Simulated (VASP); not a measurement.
# AlN in VASP: single point with PBE

Aim: the single point of AlN with PBE.

Everything below comes from runs of VASP 6.6.1. Logs are shortened: lines on timing, memory, paths and dates and some standing lists are left out, and cuts for length are marked.

**1. The cell of the first run**

The cell holds a slab with vacuum, 12 atoms: a = 3.113 Å, b = 4.403 Å, c = 29.757 Å, α = 90.00°, β = 90.00°, γ = 90.00°.

**2. Single point, PBE**

The input, INCAR:

```
SYSTEM = AlN
PREC = Accurate
ENCUT = 520
EDIFF = 1E-6
ISMEAR = 0
SIGMA = 0.03
LREAL = .False.
LASPH = .True.
NELM = 120
ALGO = Normal
ISIF = 2
LWAVE = .False.
LCHARG = .True.
LDIPOL = .True.
IDIPOL = 3
DIPOL = 0.5 0.5 0.500
GGA = PE
LELF = .True.
LVHAR = .True.
LVACPOTAV = .True.
NBANDS = 36
GGA_COMPAT = .False.
NELMDL = -8
```

The input, KPOINTS:

```
regular mesh
0
Gamma
  8 6 1
  0 0 0
```

The input, POSCAR:

```
AlN
1.0
    3.1130547311      0.0000000000      0.0000000000
    0.0000000000      4.4025242234      0.0000000000
    0.0000000000      0.0000000000     29.7571509603
Al N
6 6
Direct
    0.0000000000      0.0379690597      0.3760829531
    0.5000000000      0.4950558552      0.4198350865
    0.0000000000     -0.0052330270      0.4743940146
    0.5000000000      0.4947669805      0.5256059868
    0.0000000000     -0.0049441325      0.5801649117
    0.5000000000      0.5379691515      0.6239170523
    0.5000000000      0.2358310338      0.3696590448
    0.0000000000      0.7410754594      0.4212254523
    0.5000000000      0.2453014631      0.4736828504
    0.0000000000      0.7453014770      0.5263171468
    0.5000000000      0.2410755092      0.5787745501
    0.0000000000      0.7358311701      0.6303409552
```

Potentials or basis: VASP PAW PBE potentials, release 64 (Al, N).

Command:

```bash
cat potpaw_PBE.64/Al/POTCAR potpaw_PBE.64/N/POTCAR > POTCAR
mpirun -np 1 vasp_std > vasp.out
```

OUTCAR:

```text
SYSTEM = AlN
   PREC = Accurate
   ENCUT = 520
   EDIFF = 1E-6
   ISMEAR = 0
   LREAL = .False.
   LASPH = .True.
   NELM = 120
   ISIF = 2
   GGA = PE
   NELMDL = -8

 ion  position               nearest neighbor table
   1  0.000  0.038  0.376-   7 1.79   7 1.79   8 1.87   2 2.86   2 2.86   3 2.93   2 3.14   2 3.14

   2  0.500  0.495  0.420-   7 1.88   8 1.90   8 1.90   9 1.94   1 2.86   1 2.86   1 3.14   1 3.14
                             3 3.15   3 3.15   4 3.15   3 3.15   3 3.15
   3  0.000  0.995  0.474-  10 1.90   9 1.91   9 1.91   8 1.94   1 2.93   4 3.10   4 3.10   4 3.10
                             4 3.10   2 3.15   2 3.15   5 3.15   2 3.15   2 3.15
   4  0.500  0.495  0.526-   9 1.90  10 1.91  10 1.91  11 1.94   6 2.93   3 3.10   3 3.10   3 3.10
                             3 3.10   5 3.15   5 3.15   2 3.15   5 3.15   5 3.15
   5  0.000  0.995  0.580-  12 1.88  11 1.90  11 1.90  10 1.94   6 2.86   6 2.86   6 3.14   6 3.14
                             4 3.15   4 3.15   3 3.15   4 3.15   4 3.15
   6  0.500  0.538  0.624-  12 1.79  12 1.79  11 1.87   5 2.86   5 2.86   4 2.93   5 3.14   5 3.14

   7  0.500  0.236  0.370-   1 1.79   1 1.79   2 1.88
   8  0.000  0.741  0.421-   1 1.87   2 1.90   2 1.90   3 1.94
   9  0.500  0.245  0.474-   4 1.90   3 1.91   3 1.91   2 1.94
  10  0.000  0.745  0.526-   3 1.90   4 1.91   4 1.91   5 1.94
  11  0.500  0.241  0.579-   6 1.87   5 1.90   5 1.90   4 1.94
  12  0.000  0.736  0.630-   6 1.79   6 1.79   5 1.88

  LATTYP: Found a simple orthorhombic cell.
 ALAT       =     3.1130547311
 B/A-ratio  =     1.4142135631
 C/A-ratio  =     9.5588267893

  Lattice vectors:

 A1 = (   3.1130547311,   0.0000000000,   0.0000000000)
 A2 = (   0.0000000000,   4.4025242234,   0.0000000000)
 A3 = (   0.0000000000,   0.0000000000,  29.7571509603)

Analysis of symmetry for initial positions (statically):
=====================================================================
 Subroutine PRICEL returns:
 Original cell was already a primitive cell.

 Routine SETGRP: Setting up the symmetry group for a
 simple orthorhombic supercell.

 Subroutine GETGRP returns: Found  4 space group operations
 (whereof  2 operations were pure point group operations)
 out of a pool of  8 trial point group operations.

The static configuration has the point symmetry C_1h.
 The point group associated with its full space group is C_2v.

Analysis of symmetry for dynamics (positions and initial velocities):
=====================================================================
 Subroutine PRICEL returns:
 Original cell was already a primitive cell.

 Routine SETGRP: Setting up the symmetry group for a
 simple orthorhombic supercell.

 Subroutine GETGRP returns: Found  4 space group operations
 (whereof  2 operations were pure point group operations)
 out of a pool of  8 trial point group operations.

The dynamic configuration has the point symmetry C_1h.
 The point group associated with its full space group is C_2v.

 Subroutine INISYM returns: Found  4 space group operations
 (whereof  2 operations are pure point group operations),
 and found     1 'primitive' translations

----------------------------------------------------------------------------------------

                                     Primitive cell

  volume of cell :     407.8306

  direct lattice vectors                    reciprocal lattice vectors
     3.113054731  0.000000000  0.000000000     0.321227889  0.000000000  0.000000000
     0.000000000  4.402524223  0.000000000     0.000000000  0.227142419  0.000000000
     0.000000000  0.000000000 29.757150960     0.000000000  0.000000000  0.033605368

  length of vectors
     3.113054731  4.402524223 29.757150960     0.321227889  0.227142419  0.033605368

  position of ions in fractional coordinates (direct lattice)
     0.000000000  0.037969060  0.376082953
     0.500000000  0.495055855  0.419835087
     0.000000000  0.994766973  0.474394015
     0.500000000  0.494766981  0.525605987
     0.000000000  0.995055867  0.580164912
     0.500000000  0.537969152  0.623917052
     0.500000000  0.235831034  0.369659045
     0.000000000  0.741075459  0.421225452
     0.500000000  0.245301463  0.473682850
     0.000000000  0.745301477  0.526317147
     0.500000000  0.241075509  0.578774550
     0.000000000  0.735831170  0.630340955
[... 29 lines left out ...]
     0.000000000  0.000000000  0.033605368     0.000000000  0.000000000  1.000000000

  Length of vectors
     0.040153486  0.037857070  0.033605368

  Shift w.r.t. Gamma in fractional coordinates (k-lattice)
     0.000000000  0.000000000  0.000000000

 Subroutine IBZKPT returns following result:
 ===========================================

 Found     20 irreducible k-points:

 Following reciprocal coordinates:
            Coordinates               Weight
  0.000000  0.000000  0.000000      1.000000
  0.125000  0.000000  0.000000      2.000000
  0.250000  0.000000  0.000000      2.000000
  0.375000  0.000000  0.000000      2.000000
  0.500000  0.000000  0.000000      1.000000
  0.000000  0.166667  0.000000      2.000000
[... 12 lines left out ...]
  0.375000  0.500000  0.000000      2.000000
  0.500000  0.500000  0.000000      1.000000
   k-points           NKPTS =     20   k-points in BZ     NKDIM =     20   number of bands    NBANDS=     36
   number of dos      NEDOS =    301   number of ions     NIONS =     12
   total plane-waves  NPLWV = 193536
   dimension x,y,z NGX =    24 NGY =   36 NGZ =  224
   dimension x,y,z NGXF=    48 NGYF=   72 NGZF=  448
   ions per type =               6   6
   NGX,Y,Z   is equivalent  to a cutoff of  12.82, 13.59, 12.51 a.u.
   NGXF,Y,Z  is equivalent  to a cutoff of  25.63, 27.19, 25.03 a.u.
 SYSTEM =  AlN
   PREC   = accura    normal or accurate (medium, high low for compatibility)
   ISTART =      0    job   : 0-new  1-cont  2-samecut
   ICHARG =      2    charge: 1-file 2-atom 10-const
   ISPIN  =      1    spin polarized calculation?
   LNONCOLLINEAR =      F non collinear calculations
   LSORBIT =      F    spin-orbit coupling
   LASPH  =      T    aspherical Exc in radial PAW
   ENCUT  =  520.0 eV  38.22 Ry    6.18 a.u.   5.79  8.19 55.33*2*pi/ulx,y,z
   NELM   =    120;   NELMIN=  2; NELMDL= -8     # of ELM steps
   EDIFF  = 0.1E-05   stopping-criterion for ELM
   LREAL  =      F    real-space projection
   EDIFFG = 0.1E-04   stopping-criterion for IOM
   NSW    =      0    number of steps for IOM
   IBRION =     -1    ionic relax: 0-MD 1-quasi-New 2-CG
   NFREE  =      0    steps in history (QN), initial steepest desc. (CG)
   ISIF   =      2    stress and relaxation
   ISYM   =      2    0-nonsym 1-usesym 2-fastsym
   POTIM  = 0.5000    time-step for ionic-motion
   TEBEG  =    0.0;   TEEND  =   0.0 temperature during run
   PSTRESS=    0.0 pullay stress
   NELECT =      48.0000    total number of electrons
   NUPDOWN=      -1.0000    fix difference up-down
   EMIN   =  10.00;   EMAX   =-10.00  energy-range for DOS
   EFERMI =   0.00;   METHOD = LEGACY
   ISMEAR =     0;   SIGMA  =   0.03  broadening in eV -4-tet -1-fermi 0-gaus
   EFERMI_NEDOS =   21; number of points for ismear=-14 and -15
   IALGO  =     38    algorithm
   IMIX   =      4    mixing-type and parameters
     AMIX     =   0.40;   BMIX     =  1.00
     AMIX_MAG =   1.60;   BMIX_MAG =  1.00
  volume/ion in A,a.u.               =      33.99       229.35
  Fermi-wavevector in a.u.,A,eV,Ry     =   0.802285  1.516099  8.757541  0.643661
  Thomas-Fermi vector in A             =   1.909933
   LORBIT       =      0    0 simple, 1 ext, 2 COOP (PROOUT), +10 PAW based schemes
   GGA     = PE    functional components
   LHFCALC =     F    Hartree Fock is set to
   AEXX    =    0.0000 exact exchange contribution
   IVDW    =     0    specifies the selected vdW correction
   LEPSILON=     F    determine dielectric tensor
   LRPA    =     F    only Hartree local field effects (RPA)
 non-spin polarized calculation
 Gauss-broadening in eV      SIGMA  =   0.03
  energy-cutoff  :      520.00
  volume of cell :      407.83
 maximum number of plane-waves:     11044
 NGX is ok and might be reduce to    24
   NGX = 11   NGY = 17   NGZ =111

 dipolmoment           0.000000      0.000000     -0.000000 electrons x Angstroem

 number of electron      47.9999998 magnetization

 dipolmoment           0.000000      0.000000      0.000003 electrons x Angstroem

 Free energy of the ion-electron system (eV)
  ---------------------------------------------------
  ext. energy  EPLUGINS =         0.00000000
  ---------------------------------------------------
  free energy    TOTEN  =       -85.26422100 eV

  energy without entropy =      -85.26422100  energy(sigma->0) =      -85.26422100

 E-fermi :  -1.7847     XC(G=0):  -3.9387

 val. band max:       -1.9266566948   @ k =   0.5000   0.5000   0.0000
 cond. band min:       0.6462257842   @ k =   0.0000   0.0000   0.0000
 fundamental gap:      2.5728824790
 Fermi energy:        -1.7846691609

 k-point     1 :       0.0000    0.0000    0.0000
  band No.  band energies     occupation
      1     -17.0911      2.00000
      2     -16.5339      2.00000
      3     -15.5992      2.00000
      4     -14.8009      2.00000
      5     -14.5618      2.00000
      6     -14.5221      2.00000
[... 769 lines left out ...]
     35       7.1889      0.00000
     36       7.1889      0.00000

------------------------ aborting loop because EDIFF is reached ----------------------------------------

  FORCE on cell =-STRESS in cart. coord.  units (eV):
  Direction    XX          YY          ZZ          XY          YZ          ZX
  --------------------------------------------------------------------------------------
  -------------------------------------------------------------------------------------
  Total        2.7311041      0.1514735     -0.1319128      0.0000000      0.0000000      0.0000000
  in kB       10.7292405      0.5950692     -0.5182241      0.0000000      0.0000000      0.0000000
  external PRESSURE =       3.6020285 kB  Pullay stress =       0.0000000 kB

 VOLUME and BASIS-vectors are now :
 -----------------------------------------------------------------------------
  energy-cutoff  :      520.00
  volume of cell :      407.83
      direct lattice vectors                 reciprocal lattice vectors
     3.113054731  0.000000000  0.000000000     0.321227889  0.000000000  0.000000000
     0.000000000  4.402524223  0.000000000     0.000000000  0.227142419  0.000000000
     0.000000000  0.000000000 29.757150960     0.000000000  0.000000000  0.033605368

 POSITION                                       TOTAL-FORCE (eV/Angst)
 -----------------------------------------------------------------------------------
      0.00000      0.16716     11.19116         0.000000      0.004317      0.008177
      1.55653      2.17950     12.49310         0.000000      0.002084      0.002505
      0.00000      4.37949     14.11661         0.000000     -0.000161     -0.002126
      1.55653      2.17822     15.64054         0.000000     -0.000161      0.002126
      0.00000      4.38076     17.26405         0.000000      0.002084     -0.002505
      1.55653      2.36842     18.56599         0.000000      0.004317     -0.008177
      1.55653      1.03825     11.00000         0.000000     -0.003279     -0.001169
      0.00000      3.26260     12.53447         0.000000     -0.001948      0.000043
      1.55653      1.07995     14.09545         0.000000     -0.001012      0.000755
      0.00000      3.28121     15.66170         0.000000     -0.001012     -0.000755
      1.55653      1.06134     17.22268         0.000000     -0.001948     -0.000043
      0.00000      3.23951     18.75715         0.000000     -0.003279      0.001169
 -----------------------------------------------------------------------------------
    total drift:                                0.000000      0.001378      0.000584

  FREE ENERGIE OF THE ION-ELECTRON SYSTEM (eV)
  ---------------------------------------------------
  free  energy   TOTEN  =       -85.2642209961 eV

  energy  without entropy=      -85.2642209961  energy(sigma->0) =      -85.26422100

 vacuum level on the upper side and lower side of the slab         3.730         3.730
```

Wall time 18 min (1 thread of Oxide Virtual Turin-like, shared host); peak memory 0.55 GiB.

What came out:

```
Free energy            : -85.2642 eV
Largest force          : 0.009 eV/Å
Band gap on the k mesh : 2.57 eV (least direct gap 2.85 eV)
```

Forces on the atoms (eV/Å):
```
Al   0.000  0.004  0.008
Al   0.000  0.002  0.003
Al   0.000  0.000 -0.002
Al   0.000  0.000  0.002
Al   0.000  0.002 -0.003
Al   0.000  0.004 -0.008
N    0.000 -0.003 -0.001
N    0.000 -0.002  0.000
N    0.000 -0.001  0.001
N    0.000 -0.001 -0.001
N    0.000 -0.002  0.000
N    0.000 -0.003  0.001
```

Levels at points of the mesh, in eV from the valence-band top:
```csv
k point,band 21,band 22,band 23,band 24,band 25,band 26,band 27,band 28
"(0.00, 0.00, 0.00)",-0.66,-0.54,-0.33,-0.28,2.57,3.11,3.36,4.59
"(0.50, 0.00, 0.00)",-1.44,-1.44,-0.05,-0.05,3.00,3.00,4.32,4.32
"(0.00, 0.50, 0.00)",-1.00,-1.00,-0.31,-0.31,3.86,3.86,5.56,5.56
"(0.50, 0.50, 0.00)",-1.13,-1.13,0.00,0.00,4.23,4.23,5.72,5.72
```
